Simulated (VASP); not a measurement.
# Ca2ScC (P4_2/mmc) in VASP: a series of runs

Ca2ScC is run at these levels: PBE; tasks: single point, relaxation of cell and atoms.

All numbers are computed with VASP 6.6.1; they aren't measurements. Logs are shortened: lines on timing, memory, paths and dates and some standing lists are left out, and cuts for length are marked.

### Step 1. The cell of the first run

Symmetry: P4_2/mmc, No. 131, tetragonal system. The conventional cell has a = 5.252 Å, b = 5.252 Å, c = 8.138 Å, α = 90.00°, β = 90.00°, γ = 90.00°. Ca (site symmetry m2m) has 1 Ca at 1.28 Å within 1.7 Å. Within 4.4 Å of Sc (site symmetry -4m2) lie 8 Ca at 3.38 Å and 2 Sc at 4.07 Å and 8 C at 4.23 Å. C (site symmetry mmm) has 2 Ca at 1.98 Å within 2.6 Å.

### Step 2. Single point, PBE

Contents of INCAR:

```
SYSTEM = Ca2ScC
ALGO = Normal
EDIFF = 1E-7
ENCUT = 520
GGA = PE
ISIF = 2
ISMEAR = 0
LASPH = .True.
LCHARG = .True.
LELF = .True.
LREAL = .False.
LVHAR = .True.
LWAVE = .False.
NBANDS = 45
NELM = 60
PREC = Accurate
SIGMA = 0.1
```

Contents of KPOINTS:

```
k-points
0
Gamma
  4 4 2
  0 0 0
```

Contents of POSCAR:

```
Ca2ScC
1.0
    5.2519753085      0.0000000000      0.0000000000
    0.0000000000      5.2519753085      0.0000000000
    0.0000000000      0.0000000000      8.1380051635
Ca Sc C
4 2 2
Direct
    0.1223000000      0.5000000000      0.5000000000
    0.5000000000      0.1223000000      0.0000000000
    0.8777000000      0.5000000000      0.5000000000
    0.5000000000      0.8777000000      0.0000000000
    0.0000000000      0.0000000000      0.2500000000
    0.0000000000      0.0000000000      0.7500000000
    0.5000000000      0.5000000000      0.0000000000
    0.5000000000      0.5000000000      0.5000000000
```

Potentials or basis: VASP PAW PBE potentials, release 64 (Ca_sv, Sc_sv, C).

Started as:

```bash
$ cat potpaw_PBE.64/Ca_sv/POTCAR potpaw_PBE.64/Sc_sv/POTCAR potpaw_PBE.64/C/POTCAR > POTCAR
$ mpirun -np 1 vasp_std > vasp.out
```

OUTCAR:

```text
SYSTEM = Ca2ScC
   EDIFF = 1E-7
   ENCUT = 520
   GGA = PE
   ISIF = 2
   ISMEAR = 0
   LASPH = .True.
   LREAL = .False.
   NELM = 60
   PREC = Accurate

 ion  position               nearest neighbor table
   1  0.122  0.500  0.500-   3 1.28   8 1.98
   2  0.500  0.122  0.000-   4 1.28   7 1.98
   3  0.878  0.500  0.500-   1 1.28   8 1.98
   4  0.500  0.878  0.000-   2 1.28   7 1.98
   5  0.000  0.000  0.250-
   6  0.000  0.000  0.750-
   7  0.500  0.500  0.000-   2 1.98   4 1.98
   8  0.500  0.500  0.500-   1 1.98   3 1.98

 -----------------------------------------------------------------------------
|                                                                             |
|           W    W    AA    RRRRR   N    N  II  N    N   GGGG   !!!           |
|           W    W   A  A   R    R  NN   N  II  NN   N  G    G  !!!           |
|           W    W  A    A  R    R  N N  N  II  N N  N  G       !!!           |
|           W WW W  AAAAAA  RRRRR   N  N N  II  N  N N  G  GGG   !            |
|           WW  WW  A    A  R   R   N   NN  II  N   NN  G    G                |
|           W    W  A    A  R    R  N    N  II  N    N   GGGG   !!!           |
|                                                                             |
|     The distance between some ions is very small. Please check the          |
|     nearest-neighbor list in the OUTCAR file.                               |
|     I HOPE YOU KNOW WHAT YOU ARE DOING!                                     |
|                                                                             |
 -----------------------------------------------------------------------------

  LATTYP: Found a simple tetragonal cell.
 ALAT       =     5.2519753085
 C/A-ratio  =     1.5495132185

  Lattice vectors:

 A1 = (   5.2519753085,   0.0000000000,   0.0000000000)
 A2 = (   0.0000000000,   5.2519753085,   0.0000000000)
 A3 = (   0.0000000000,   0.0000000000,   8.1380051635)

Analysis of symmetry for initial positions (statically):
=====================================================================
 Subroutine PRICEL returns:
 Original cell was already a primitive cell.

 Routine SETGRP: Setting up the symmetry group for a
 simple tetragonal supercell.

 Subroutine GETGRP returns: Found 16 space group operations
 (whereof  8 operations were pure point group operations)
 out of a pool of 16 trial point group operations.

The static configuration has the point symmetry D_2h.
 The point group associated with its full space group is D_4h.

Analysis of symmetry for dynamics (positions and initial velocities):
=====================================================================
 Subroutine PRICEL returns:
 Original cell was already a primitive cell.

 Routine SETGRP: Setting up the symmetry group for a
 simple tetragonal supercell.

 Subroutine GETGRP returns: Found 16 space group operations
 (whereof  8 operations were pure point group operations)
 out of a pool of 16 trial point group operations.

The dynamic configuration has the point symmetry D_2h.
 The point group associated with its full space group is D_4h.

 Subroutine INISYM returns: Found 16 space group operations
 (whereof  8 operations are pure point group operations),
 and found     1 'primitive' translations

----------------------------------------------------------------------------------------

                                     Primitive cell

  volume of cell :     224.4726

  direct lattice vectors                    reciprocal lattice vectors
     5.251975308  0.000000000  0.000000000     0.190404551  0.000000000  0.000000000
     0.000000000  5.251975308  0.000000000     0.000000000  0.190404551  0.000000000
     0.000000000  0.000000000  8.138005164     0.000000000  0.000000000  0.122880237

  length of vectors
     5.251975308  5.251975308  8.138005164     0.190404551  0.190404551  0.122880237

  position of ions in fractional coordinates (direct lattice)
     0.122300000  0.500000000  0.500000000
     0.500000000  0.122300000  0.000000000
     0.877700000  0.500000000  0.500000000
     0.500000000  0.877700000  0.000000000
     0.000000000  0.000000000  0.250000000
     0.000000000  0.000000000  0.750000000
     0.500000000  0.500000000  0.000000000
     0.500000000  0.500000000  0.500000000

  ion indices of the primitive-cell ions
   primitive index   ion index
                 1           1
                 2           2
                 3           3
                 4           4
                 5           5
                 6           6
                 7           7
                 8           8

----------------------------------------------------------------------------------------

 KPOINTS: k-points

Automatic generation of k-mesh.
 Grid dimensions read from file:
 generate k-points for:    4    4    2

 Generating k-lattice:

  Cartesian coordinates                     Fractional coordinates (reciprocal lattice)
     0.047601138  0.000000000  0.000000000     0.250000000  0.000000000  0.000000000
     0.000000000  0.047601138  0.000000000     0.000000000  0.250000000  0.000000000
     0.000000000  0.000000000  0.061440118     0.000000000  0.000000000  0.500000000

  Length of vectors
     0.047601138  0.047601138  0.061440118

  Shift w.r.t. Gamma in fractional coordinates (k-lattice)
     0.000000000  0.000000000  0.000000000

 Subroutine IBZKPT returns following result:
 ===========================================

 Found     12 irreducible k-points:

 Following reciprocal coordinates:
            Coordinates               Weight
  0.000000  0.000000  0.000000      1.000000
  0.250000  0.000000  0.000000      4.000000
  0.500000  0.000000  0.000000      2.000000
  0.250000  0.250000  0.000000      4.000000
  0.500000  0.250000  0.000000      4.000000
  0.500000  0.500000  0.000000      1.000000
  0.000000  0.000000  0.500000      1.000000
  0.250000  0.000000  0.500000      4.000000
  0.500000  0.000000  0.500000      2.000000
  0.250000  0.250000  0.500000      4.000000
  0.500000  0.250000  0.500000      4.000000
  0.500000  0.500000  0.500000      1.000000
   k-points           NKPTS =     12   k-points in BZ     NKDIM =     12   number of bands    NBANDS=     45
   number of dos      NEDOS =    301   number of ions     NIONS =      8
   total plane-waves  NPLWV = 102400
   dimension x,y,z NGX =    40 NGY =   40 NGZ =   64
   dimension x,y,z NGXF=    80 NGYF=   80 NGZF=  128
   ions per type =               4   2   2
   NGX,Y,Z   is equivalent  to a cutoff of  12.66, 12.66, 13.07 a.u.
   NGXF,Y,Z  is equivalent  to a cutoff of  25.32, 25.32, 26.15 a.u.
 SYSTEM =  Ca2ScC
   PREC   = accura    normal or accurate (medium, high low for compatibility)
   ISTART =      0    job   : 0-new  1-cont  2-samecut
   ICHARG =      2    charge: 1-file 2-atom 10-const
   ISPIN  =      1    spin polarized calculation?
   LNONCOLLINEAR =      F non collinear calculations
   LSORBIT =      F    spin-orbit coupling
   LASPH  =      T    aspherical Exc in radial PAW
   ENCUT  =  520.0 eV  38.22 Ry    6.18 a.u.   9.77  9.77 15.13*2*pi/ulx,y,z
   NELM   =     60;   NELMIN=  2; NELMDL= -5     # of ELM steps
   EDIFF  = 0.1E-06   stopping-criterion for ELM
   LREAL  =      F    real-space projection
   EDIFFG = 0.1E-05   stopping-criterion for IOM
   NSW    =      0    number of steps for IOM
   IBRION =     -1    ionic relax: 0-MD 1-quasi-New 2-CG
   NFREE  =      0    steps in history (QN), initial steepest desc. (CG)
   ISIF   =      2    stress and relaxation
   ISYM   =      2    0-nonsym 1-usesym 2-fastsym
   POTIM  = 0.5000    time-step for ionic-motion
   TEBEG  =    0.0;   TEEND  =   0.0 temperature during run
   PSTRESS=    0.0 pullay stress
   NELECT =      70.0000    total number of electrons
   NUPDOWN=      -1.0000    fix difference up-down
   EMIN   =  10.00;   EMAX   =-10.00  energy-range for DOS
   EFERMI =   0.00;   METHOD = LEGACY
   ISMEAR =     0;   SIGMA  =   0.10  broadening in eV -4-tet -1-fermi 0-gaus
   EFERMI_NEDOS =   21; number of points for ismear=-14 and -15
   IALGO  =     38    algorithm
   IMIX   =      4    mixing-type and parameters
     AMIX     =   0.40;   BMIX     =  1.00
     AMIX_MAG =   1.60;   BMIX_MAG =  1.00
  volume/ion in A,a.u.               =      28.06       189.35
  Fermi-wavevector in a.u.,A,eV,Ry     =   1.110162  2.097902 16.768636  1.232460
  Thomas-Fermi vector in A             =   2.246710
   LORBIT       =      0    0 simple, 1 ext, 2 COOP (PROOUT), +10 PAW based schemes
   GGA     = PE    functional components
   LHFCALC =     F    Hartree Fock is set to
   AEXX    =    0.0000 exact exchange contribution
   IVDW    =     0    specifies the selected vdW correction
   LEPSILON=     F    determine dielectric tensor
   LRPA    =     F    only Hartree local field effects (RPA)
 non-spin polarized calculation
 Gauss-broadening in eV      SIGMA  =   0.10
  energy-cutoff  :      520.00
  volume of cell :      224.47
 maximum number of plane-waves:      6074
 NGX is ok and might be reduce to    40

 number of electron      69.9999996 magnetization

 Free energy of the ion-electron system (eV)
  ---------------------------------------------------
  ext. energy  EPLUGINS =         0.00000000
  ---------------------------------------------------
  free energy    TOTEN  =        69.48732164 eV

  energy without entropy =       69.55513037  energy(sigma->0) =       69.52122601

 E-fermi :   1.1359     XC(G=0):  -8.0356

 val. band max:        1.1336058326   @ k =   0.2500   0.0000   0.5000
 cond. band min:       1.1383033850   @ k =   0.5000   0.5000   0.0000
 fundamental gap:      0.0046975524
 Fermi energy:         1.1358717970

 k-point     1 :       0.0000    0.0000    0.0000
  band No.  band energies     occupation
      1     -49.6725      2.00000
      2     -49.6685      2.00000
      3     -49.6134      2.00000
      4     -49.6103      2.00000
      5     -33.9600      2.00000
      6     -33.9600      2.00000
[... 37 lines left out ...]
     44       2.8390      0.00000
     45       3.1011      0.00000

 k-point     2 :       0.2500    0.0000    0.0000
  band No.  band energies     occupation
      1     -49.6717      2.00000
      2     -49.6685      2.00000
      3     -49.6134      2.00000
      4     -49.6110      2.00000
      5     -33.9632      2.00000
      6     -33.9599      2.00000
[... 37 lines left out ...]
     44       2.7265      0.00000
     45       2.8719      0.00000

 k-point     3 :       0.5000    0.0000    0.0000
  band No.  band energies     occupation
      1     -49.6710      2.00000
      2     -49.6685      2.00000
      3     -49.6134      2.00000
      4     -49.6117      2.00000
      5     -33.9664      2.00000
      6     -33.9599      2.00000
[... 37 lines left out ...]
     44       2.2557      0.00000
     45       2.7527      0.00000

 k-point     4 :       0.2500    0.2500    0.0000
  band No.  band energies     occupation
      1     -49.6710      2.00000
      2     -49.6685      2.00000
      3     -49.6134      2.00000
      4     -49.6118      2.00000
      5     -33.9633      2.00000
      6     -33.9630      2.00000
[... 325 lines left out ...]
     44       2.2624      0.00000
     45       2.7104      0.00000

 k-point    11 :       0.5000    0.2500    0.5000
  band No.  band energies     occupation
      1     -49.6697      2.00000
      2     -49.6689      2.00000
      3     -49.6134      2.00000
      4     -49.6125      2.00000
      5     -33.9663      2.00000
      6     -33.9631      2.00000
[... 37 lines left out ...]
     44       2.1655      0.00000
     45       2.5028      0.00000

 k-point    12 :       0.5000    0.5000    0.5000
  band No.  band energies     occupation
      1     -49.6689      2.00000
      2     -49.6689      2.00000
      3     -49.6133      2.00000
      4     -49.6133      2.00000
      5     -33.9663      2.00000
      6     -33.9663      2.00000
[... 37 lines left out ...]
     44       2.0833      0.00000
     45       2.1019      0.00000

------------------------ aborting loop because EDIFF is reached ----------------------------------------

  FORCE on cell =-STRESS in cart. coord.  units (eV):
  Direction    XX          YY          ZZ          XY          YZ          ZX
  --------------------------------------------------------------------------------------
  -------------------------------------------------------------------------------------
  Total      219.6828545    219.6828545     -5.9464640      0.0000000      0.0000000      0.0000000
  in kB     1567.9905214   1567.9905214    -42.4429994      0.0000000      0.0000000      0.0000000
  external PRESSURE =    1031.1793478 kB  Pullay stress =       0.0000000 kB

 VOLUME and BASIS-vectors are now :
 -----------------------------------------------------------------------------
  energy-cutoff  :      520.00
  volume of cell :      224.47
      direct lattice vectors                 reciprocal lattice vectors
     5.251975308  0.000000000  0.000000000     0.190404551  0.000000000  0.000000000
     0.000000000  5.251975308  0.000000000     0.000000000  0.190404551  0.000000000
     0.000000000  0.000000000  8.138005164     0.000000000  0.000000000  0.122880237

 POSITION                                       TOTAL-FORCE (eV/Angst)
 -----------------------------------------------------------------------------------
      0.64232      2.62599      4.06900       175.808133      0.000000     -0.000000
      2.62599      0.64232      0.00000        -0.000000    175.808133      0.000000
      4.60966      2.62599      4.06900      -175.808133     -0.000000      0.000000
      2.62599      4.60966      0.00000         0.000000   -175.808133      0.000000
      0.00000      0.00000      2.03450         0.000000     -0.000000     -0.000000
      0.00000      0.00000      6.10350         0.000000      0.000000      0.000000
      2.62599      2.62599      0.00000         0.000000      0.000000      0.000000
      2.62599      2.62599      4.06900         0.000000      0.000000      0.000000
 -----------------------------------------------------------------------------------
    total drift:                               -0.000000     -0.000000      0.000000

  FREE ENERGIE OF THE ION-ELECTRON SYSTEM (eV)
  ---------------------------------------------------
  free  energy   TOTEN  =        69.4873216371 eV

  energy  without entropy=       69.5551303749  energy(sigma->0) =       69.52122601
```

Run time: 1.9 min. Hardware: 1 thread of Intel Xeon 6975P-C (Granite Rapids), shared host; peak memory 0.37 GiB.

What came out:

```
Free energy            : 69.4873 eV
Pressure               : 103.1 GPa
Largest force          : 175.808 eV/Å
Band gap on the k mesh : zero (bands 35 and 36 overlap by 0.59 eV)
```

Forces in eV/Å, atoms in the order of the input:
```
Ca   175.808    0.000    0.000
Ca     0.000  175.808    0.000
Ca  -175.808    0.000    0.000
Ca     0.000 -175.808    0.000
Sc     0.000    0.000    0.000
Sc     0.000    0.000    0.000
C      0.000    0.000    0.000
C      0.000    0.000    0.000
```

Stress tensor (GPa, compression positive):
```
156.80   0.00   0.00
  0.00 156.80   0.00
  0.00   0.00  -4.24
```

Caveat: the k points lie up to 0.39 Å⁻¹ apart, too coarse for converged energies and pressures of a metal; atoms lie so close that the PAW spheres overlap strongly, which falsifies energies and pressures; forces of over 1 eV/Å act on the atoms, so gaps and moduli don't describe the material at rest.

### Step 3. Single point, PBE

This run uses another cell than the first one, of 30.34 Å³/atom.

Contents of INCAR:

```
  PREC = Accurate
  ENCUT = 520
  EDIFF = 1E-6
  ISMEAR = 0
  SIGMA = 0.1
  LREAL = False
  LASPH = True
  NELM = 60
  ALGO = Normal
  ISIF = 2
  LWAVE = False
  LCHARG = True
  GGA = PE
  LELF = True
  LVHAR = True
  NBANDS = 45
```

Contents of KPOINTS:

```
Automatic mesh
0
Gamma
  4 4 2
```

Contents of POSCAR:

```
Ca2ScC
1.0
    7.6666770735      0.0000000000      0.0000000000
    0.0000000000      7.6666770735      0.0000000000
    0.0000000000      0.0000000000      4.1299488070
Ca Sc C
4 2 2
Direct
    0.2045817989      0.5000000000      0.5000000000
    0.5000000000      0.2045817989      0.0000000000
    0.7954182011      0.5000000000      0.5000000000
    0.5000000000      0.7954182011      0.0000000000
    0.0000000000      0.0000000000      0.2500000000
    0.0000000000      0.0000000000      0.7500000000
    0.5000000000      0.5000000000      0.0000000000
    0.5000000000      0.5000000000      0.5000000000
```

Potentials or basis: VASP PAW PBE potentials, release 64 (Ca_sv, Sc_sv, C).

Started as:

```bash
$ cat potpaw_PBE.64/Ca_sv/POTCAR potpaw_PBE.64/Sc_sv/POTCAR potpaw_PBE.64/C/POTCAR > POTCAR
$ mpirun -np 1 vasp_std > vasp.out
```

Run time: 100 s. Hardware: 1 thread of Intel Xeon 6975P-C (Granite Rapids), shared host; peak memory 0.41 GiB.

The run converged. Its results:

```
Free energy            : -28.8125 eV
Pressure               : 0.5 GPa
Largest force          : 0.017 eV/Å
Band gap on the k mesh : zero (bands 35 and 36 overlap by 0.93 eV)
```

Forces on the atoms (eV/Å):
```
Ca  -0.017  0.000  0.000
Ca   0.000 -0.017  0.000
Ca   0.017  0.000  0.000
Ca   0.000  0.017  0.000
Sc   0.000  0.000  0.000
Sc   0.000  0.000  0.000
C    0.000  0.000  0.000
C    0.000  0.000  0.000
```

Stress tensor (GPa, compression positive):
```
0.36 0.00 0.00
0.00 0.36 0.00
0.00 0.00 0.65
```

Levels at points of the mesh, in eV from the Fermi level:
| k point | band 33 | band 34 | band 35 | band 36 | band 37 | band 38 |
| --- | --- | --- | --- | --- | --- | --- |
| (0.00, 0.00, 0.00) | -1.12 | -0.48 | -0.47 | -0.47 | 0.15 | 0.17 |
| (0.50, 0.00, 0.00) | -1.17 | -0.48 | -0.32 | -0.31 | -0.20 | 0.00 |
| (0.50, 0.50, 0.00) | -1.02 | -1.02 | -0.78 | -0.47 | 0.00 | 0.00 |
| (0.00, 0.00, 0.50) | 0.33 | 0.33 | 0.46 | 0.46 | 0.62 | 0.62 |
| (0.50, 0.00, 0.50) | -0.29 | -0.15 | 0.39 | 0.42 | 0.87 | 1.09 |
| (0.50, 0.50, 0.50) | -0.06 | -0.06 | 0.15 | 0.15 | 1.15 | 1.15 |

Caveat: the k points lie up to 0.76 Å⁻¹ apart, too coarse for converged energies and pressures of a metal; atoms lie so close that the PAW spheres overlap strongly, which falsifies energies and pressures.

[end of part 1 of 2]

The gap in the log of VASP goes by the Fermi energy; the results here count the filled bands.